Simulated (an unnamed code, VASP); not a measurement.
**MoSe2: VASP beside the unnamed code**

File INCAR:

```
PREC = Accurate
ENCUT = 500
EDIFF = 1E-6
ISMEAR = 0
SIGMA = 0.05
LREAL = False
LASPH = True
NELM = 200
ALGO = Normal
ISIF = 2
LWAVE = False
LCHARG = False
LMAXMIX = 4
LDAU = True
LDAUTYPE = 2
LDAUL = 2 -1
LDAUU = 5 0
LDAUJ = 0 0
LDAUPRINT = 1
GGA = PE
IVDW = 12
NBANDS = 35
GGA_COMPAT = False
```

Contents of KPOINTS:

```
Automatic mesh
0
Gamma
  12 12 2
```

POSCAR

```
MoSe2
1.0
    3.3753114420      0.0000000000      0.0000000000
   -1.6876557210      2.9231054544      0.0000000000
    0.0000000000      0.0000000000     12.3518849041
Mo Se
2 4
Direct
    0.6666666667      0.3333333333      0.2500372131
    0.3333333333      0.6666666667      0.7499627869
    0.3333333333      0.6666666667      0.3815038453
    0.6666666667      0.3333333333      0.8814286561
    0.3333333333      0.6666666667      0.1185713439
    0.6666666667      0.3333333333      0.6184961547
```

Input for the unnamed code:

```yaml
crystal:
  lattice:
    - [3.375311442, 0.0, 0.0]
    - [-1.687655721, 2.9231054544, 0.0]
    - [0.0, 0.0, 12.3518849041]
  atoms:
    - { symbol: Mo, position: [0.6666666667, 0.3333333333, 0.2500372131] }
    - { symbol: Mo, position: [0.3333333333, 0.6666666667, 0.7499627869] }
    - { symbol: Se, position: [0.3333333333, 0.6666666667, 0.3815038453] }
    - { symbol: Se, position: [0.6666666667, 0.3333333333, 0.8814286561] }
    - { symbol: Se, position: [0.3333333333, 0.6666666667, 0.1185713439] }
    - { symbol: Se, position: [0.6666666667, 0.3333333333, 0.6184961547] }
basis:
  ecutwfc: 420
kpoints:
  mp_grid: { grid: [12, 12, 2] }
hamiltonian:
  xc: pbe
  dispersion: d3bj
  hubbard: { sites: [{ species: Mo, l: d, u_eff: 5.0 }], double_counting: fll }
scf:
  occupations: { method: gaussian, width: 0.05 }
output:
  forces: true
  eigenvalues: true
  stress: true
```

Alike in both runs: task single point; functional PBE; dispersion D3(BJ); k mesh 12 × 12 × 2; occupations gaussian, width 0.05 eV; no spin polarisation; Hubbard terms Mo d U = 5.0 eV.

```csv
,VASP,unnamed code
version,VASP 6.6.1,unnamed code
potentials or method,"VASP PAW PBE potentials, release 64 (Mo_sv, Se)","scalar-relativistic, plane waves, PAW"
plane-wave cutoff (eV),500,420
valence electrons in the cell,52,92
```

```tsv
	VASP	unnamed code	unnamed code less VASP
gap on the k mesh at the Fermi level (eV)	0.46	0.34	-0.120
pressure (GPa)	0.2	-2.5	-2.70
traceless stress, the component that is largest in VASP (GPa)	5.70	4.97	-0.735
rms of the force components (eV/Å)	0.266	0.094	-0.1714
```

The programs project onto different local orbitals, so the same U acts differently, and such runs can settle in different states. Atom by atom the forces differ by 0.171 eV/Å (rms over components). VASP's potentials hold 52 valence electrons a cell and the unnamed code's 92, so a difference there can come from the potentials and not from the codes.

Run times:

|  | VASP | unnamed code |
| --- | --- | --- |
| wall time | not given | 13 s |
| run on | 1 core | 2 threads |
| processor | virtual AMD Turin | Intel Xeon at 2.7 GHz |
| launch command | `mpirun -np 1 vasp_std > vasp.out` | `dft run input.yaml --threads 2 --pin off --max-ram 5120MiB --backend cpu --events-out ev --progress --plain --runs-dir out` |

Each time is that of a single run on a shared host, so it is rough. A run may also have computed things that aren't shown. The unnamed code was a development build.
